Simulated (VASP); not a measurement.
A run of VASP 6.6.1:

File INCAR:

```
PREC = Accurate
ENCUT = 520
EDIFF = 1E-6
ISMEAR = -1
SIGMA = 0.02
LREAL = Auto
LASPH = T
NELM = 120
ALGO = Normal
ISIF = 2
LWAVE = F
LCHARG = F
GGA = PE
IVDW = 12
NBANDS = 82
GGA_COMPAT = F
```

The input KPOINTS:

```
Automatic mesh
0
Gamma
  1 1 1
```

POSCAR

```
H3CCl
1.0
    8.3815160000      0.0000000000      0.0000000000
    0.0000000000      8.3815160000      0.0000000000
    0.0000000000      0.0000000000      8.3815160000
C Cl H
8 8 24
Direct
    0.4509446740      0.4152828677      0.5794655764
    0.7313951319      0.3022126307      0.0764658804
    0.8644736823      0.8654400946      0.8800555890
    0.9877091447      0.0005726888      0.3568208902
    0.4230380280      0.9501264449      0.5850970159
    0.9276842041      0.4379279357      0.4885750979
    0.2226566173      0.3954654504      0.0283123005
    0.3743714144      0.8447039891      0.0619816272
    0.5038587291      0.5320039955      0.7443044910
    0.6851624456      0.5104923739      0.1271130426
    1.0415776812      0.7507591705      0.7993661290
    0.7898213163     -0.0745449868      0.3942246248
    0.4627205866      1.0706893598      0.7810639507
    0.9430155595      0.3518933806      0.6913427117
    0.3060782799      0.2548703600      0.1703629749
    0.3229487362      0.7402360146      0.2498474023
    0.4879069610      0.4786126997      0.4697956790
    0.5104565809      0.2916536817      0.5874593570
    0.3213261181      0.4066328812      0.5646114617
    0.6445492677      0.2674337196     -0.0157131478
    0.8478179842      0.3082258627      0.0319154673
    0.7241530053      0.2177410387      0.1736678663
    0.8637697524      0.9996998156      0.8578042445
    0.7622129457      0.8020386765      0.8294919439
    0.8704988453      0.8327133182      1.0063215294
    1.0677781919     -0.0485592344      0.4471386799
    1.0211040580     -0.0582830123      0.2413763811
    0.9848099079      0.1237127030      0.3506644860
    0.4566238375      1.0143988271      0.4763815997
    0.5064238975      0.8424609581      0.5992591316
    0.3102779974      0.8859375798      0.5822932271
    0.9761718524      0.5639552558      0.5020690768
    0.9871841800      0.3606865393      0.4015502685
    0.7971111670      0.4626728625      0.4590935578
    0.1331620676      0.4639017572      0.0942073009
    0.3232828047      0.4747947746      0.0083159180
    0.1748728989      0.3199063272     -0.0717292671
    0.3401890541      0.9669253152      0.0709656821
    0.4950536395      0.8306015284      0.0145200463
    0.2805936301      0.7962402028     -0.0222871376
```

Potentials or basis: VASP PAW PBE potentials, release 64 (C, Cl, H).

The run is started by

```bash
$ cat potpaw_PBE.64/C/POTCAR potpaw_PBE.64/Cl/POTCAR potpaw_PBE.64/H/POTCAR > POTCAR
$ mpirun -np 1 vasp_gam > vasp.out
```

Hardware: 1 thread of Intel Xeon 8481C, with other jobs on the host.

Task: Estimate the wall time of this run.

Result: It took 54 s on 1 thread of Intel Xeon 8481C, with other jobs on the host, peak memory 0.54 GiB. Counts: scf iterations 17, k points 1.
